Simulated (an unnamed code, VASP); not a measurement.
**One calculation of Si3N4, two programs**

```
CELL_PARAMETERS angstrom
7.59500 0.00000 0.00000
-3.79750 6.57746 0.00000
0.00000 0.00000 2.87328
ATOMIC_POSITIONS crystal
Si 0.76732 0.17356 0.32564
Si 0.59376 0.76732 0.82564
Si 0.82644 0.59376 0.32564
Si 0.23268 0.82644 0.82564
Si 0.40624 0.23268 0.32564
Si 0.17356 0.40624 0.82564
N 0.02936 0.32975 0.32565
N 0.69961 0.02936 0.82565
N 0.67025 0.69961 0.32565
N 0.97064 0.67025 0.82565
N 0.30039 0.97064 0.32565
N 0.32975 0.30039 0.82565
N 0.33333 0.66667 0.82553
N 0.66667 0.33333 0.32553
```

Change from the starting cell: z stretched by -1 %, ions relaxed.

Alike in both runs: task relaxation of the atoms; functional PBE; k mesh 4 × 4 × 10; occupations fermi-dirac, width 0.02 eV; no spin polarisation.

```csv
,VASP,unnamed code
version,VASP 6.6.1,unnamed code
potentials or method,"VASP PAW PBE potentials, release 64 (Si, N)","plane-wave PAW, scalar-relativistic"
plane-wave cutoff (eV),520,420
valence electrons in the cell,64,64
```

|  | VASP | unnamed code | unnamed code less VASP |
| --- | --- | --- | --- |
| gap on the k mesh at the Fermi level, each at its own relaxed structure (eV) | 4.56 | 4.57 | +0.012 |

The unnamed code's warnings: stress scf threshold loose.

Time and hardware:

- unnamed code: 16 s of wall time on 4 threads of an Arm Neoverse V1, started by `dft run input.yaml --threads 4 --pin off --max-ram 8192MiB --backend cpu --events-out ev --progress --plain --runs-dir out`.

Each time is that of a single run on a shared host, so it is rough. The unnamed code's time covers its whole relaxation, of 4 steps. The unnamed code was a development build.
